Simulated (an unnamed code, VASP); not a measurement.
**Two plane-wave programs on PbS**

INCAR

```
SYSTEM = PbS
ALGO     = Normal         ! electronic algorithm
EDIFF    = 1E-6           ! SCF threshold, eV
EDIFFG   = -0.005         ! ionic threshold
ENCUT    = 600            ! plane-wave cutoff, eV
GGA      = PS             ! functional
IBRION   = 2              ! ionic algorithm
ISIF     = 3              ! what is computed and relaxed
ISMEAR   = -1             ! smearing method
LASPH    = .True.         ! aspherical terms in the spheres
LCHARG   = .False.        ! write CHGCAR
LREAL    = .False.        ! projectors in reciprocal space
LWAVE    = .False.        ! write WAVECAR
NELM     = 80             ! most SCF steps
NSW      = 60             ! ionic steps
PREC     = Accurate       ! precision mode
SIGMA    = 0.05           ! smearing width, eV
```

Contents of KPOINTS:

```
k-points
0
Gamma
  12 12 12
  0 0 0
```

POSCAR

```
PbS
1.0
    0.0000000000      3.1072325060      3.1072325060
    3.1072325060      0.0000000000      3.1072325060
    3.1072325060      3.1072325060      0.0000000000
Pb S
1 1
Direct
    0.0000000000      0.0000000000      0.0000000000
    0.2500000000      0.2500000000      0.2500000000
```

Input for the unnamed code:

```yaml
crystal:
  lattice:
    - [0.0, 3.107232506, 3.107232506]
    - [3.107232506, 0.0, 3.107232506]
    - [3.107232506, 3.107232506, 0.0]
  atoms:
    - { symbol: Pb, position: [0.0, 0.0, 0.0] }
    - { symbol: S, position: [0.25, 0.25, 0.25] }
kpoints:
  mp_grid: { grid: [12, 12, 12] }
scf:
  occupations: { method: fermi_dirac, width: 0.05 }
hamiltonian:
  xc: pbesol
  pseudopotentials: { kind: paw }
output:
  forces: true
  stress: true
relax:
  f_tol: 0.005
  max_steps: 40
  cell: {}
```

Alike in both runs: task relaxation of cell and atoms; functional PBEsol; k mesh 12 × 12 × 12; occupations fermi-dirac, width 0.05 eV; no spin polarisation.

```csv
,VASP,unnamed code
version,VASP 6.6.1,unnamed code
potentials or method,"VASP PAW PBE potentials, release 64 (Pb_d, S)","PAW with the unnamed code's default frozen-core files, scalar-relativistic"
plane-wave cutoff (eV),600,420
valence electrons in the cell,20,20
```

VASP gave:

```
relaxed volume (Å³/atom)                                     : 34.98
relaxed cell length with the largest relative difference (Å) : 4.625
```

Question: What did the unnamed code give for the same quantities?

Answer: Relaxed volume (Å³/atom): 35.01; relaxed cell length with the largest relative difference (Å): 4.627.

VASP's potentials were made for PBE, not for PBEsol.

Spin-orbit coupling is off throughout. Noted on VASP's run: the volume moved by over 15 %.

How long it took:

- unnamed code: 28 s of wall time on 1 thread of an Arm Neoverse V1, started by `dft run input.yaml --threads 1 --pin off --max-ram 2048MiB --backend cpu --events-out ev --progress --plain --runs-dir out`.

Each run was timed once on a shared host, so it is rough. The unnamed code's time covers its whole relaxation, of 5 steps. The unnamed code was a development build.
